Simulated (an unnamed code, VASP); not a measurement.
## Two plane-wave programs on Mg2OsS6

File INCAR:

```
SYSTEM = Mg2OsS6
PREC = Accurate ; ENCUT = 600
EDIFF = 1E-6 ; ISMEAR = 0
SIGMA = 0.1 ; LREAL = .False.
LASPH = .True. ; NELM = 80
ALGO = Normal ; ISIF = 3
LWAVE = .False. ; LCHARG = .False.
GGA = PE ; IBRION = 2
NSW = 90 ; EDIFFG = -0.04
```

File KPOINTS:

```
regular mesh
0
Gamma
  3 3 6
  0 0 0
```

POSCAR

```
Mg2OsS6
1.0
    5.8555441853      0.0000000000      0.0000000000
   -2.9277720927      5.0710500175      0.0000000000
    0.0000000000      0.0000000000      3.0385242773
Mg Os S
2 1 6
Direct
    0.3333333333      0.6666666667      0.0000000000
    0.6666666667      0.3333333333      0.0000000000
    0.0000000000      0.0000000000      0.5000000000
    0.2340000000      0.0000000000      0.0000000000
    0.7660000000      0.7660000000      0.0000000000
    0.0000000000      0.2340000000      0.0000000000
    0.6050000000      0.0000000000      0.5000000000
    0.3950000000      0.3950000000      0.5000000000
    0.0000000000      0.6050000000      0.5000000000
```

Input for the unnamed code:

```yaml
crystal:
  lattice:
    - [5.8555441853, 0.0, 0.0]
    - [-2.9277720927, 5.0710500175, 0.0]
    - [0.0, 0.0, 3.0385242773]
  atoms:
    - { symbol: Mg, position: [0.3333333333, 0.6666666667, 0.0] }
    - { symbol: Mg, position: [0.6666666667, 0.3333333333, 0.0] }
    - { symbol: Os, position: [0.0, 0.0, 0.5] }
    - { symbol: S, position: [0.234, 0.0, 0.0] }
    - { symbol: S, position: [0.766, 0.766, 0.0] }
    - { symbol: S, position: [0.0, 0.234, 0.0] }
    - { symbol: S, position: [0.605, 0.0, 0.5] }
    - { symbol: S, position: [0.395, 0.395, 0.5] }
    - { symbol: S, position: [0.0, 0.605, 0.5] }
basis:
  ecutwfc: 420
kpoints:
  mp_grid: { grid: [3, 3, 6] }
hamiltonian:
  xc: pbe
scf:
  occupations: { method: gaussian, width: 0.1 }
  lower_state_search: "off"
output:
  forces: true
  stress: true
  eigenvalues: true
relax:
  adjacent_minimum: "off"
  f_tol: 0.04
  max_steps: 70
  cell: { stress_tol: 0.4 }
```

Alike in both runs: task relaxation of cell and atoms; functional PBE; k mesh 3 × 3 × 6; occupations gaussian, width 0.1 eV; no spin polarisation.

```csv
,VASP,unnamed code
version,VASP 6.6.1,unnamed code
potentials or method,"VASP PAW PBE potentials, release 64 (Mg, Os, S)","scalar-relativistic, plane waves, PAW"
plane-wave cutoff (eV),600,420
valence electrons in the cell,48,72
```

|  | VASP | unnamed code | unnamed code less VASP |
| --- | --- | --- | --- |
| gap on the k mesh at the Fermi level, each at its own relaxed structure (eV) | none | none | - |
| relaxed volume (Å³/atom) | 17.20 | 17.19 | -0.011 |
| relaxed length of the cell vector where the two differ most in proportion (Å) | 7.394 | 7.389 | -0.0046 |

A gap of «none» marks a metal or a gap that the smearing closes. VASP's potentials hold 48 valence electrons a cell and the unnamed code's 72, so a difference there can come from the potentials and not from the codes.

The k mesh is coarse, so the values compare programs but aren't converged. Spin-orbit coupling is off throughout. Noted on VASP's run: the volume moved by over 15 %.

Cost of the runs:

- unnamed code: 30 s of wall time on 1 thread of an AMD EPYC 9R45 (Zen 5), started by `dft run input.yaml --threads 1 --pin off --max-ram 2560MiB --backend cpu --events-out ev --progress --plain --runs-dir out`.

Each time is that of a single run on a shared host, so it is rough. The unnamed code's time covers its whole relaxation, of 17 steps. The unnamed code was a development build. These times show the scale of the cost.
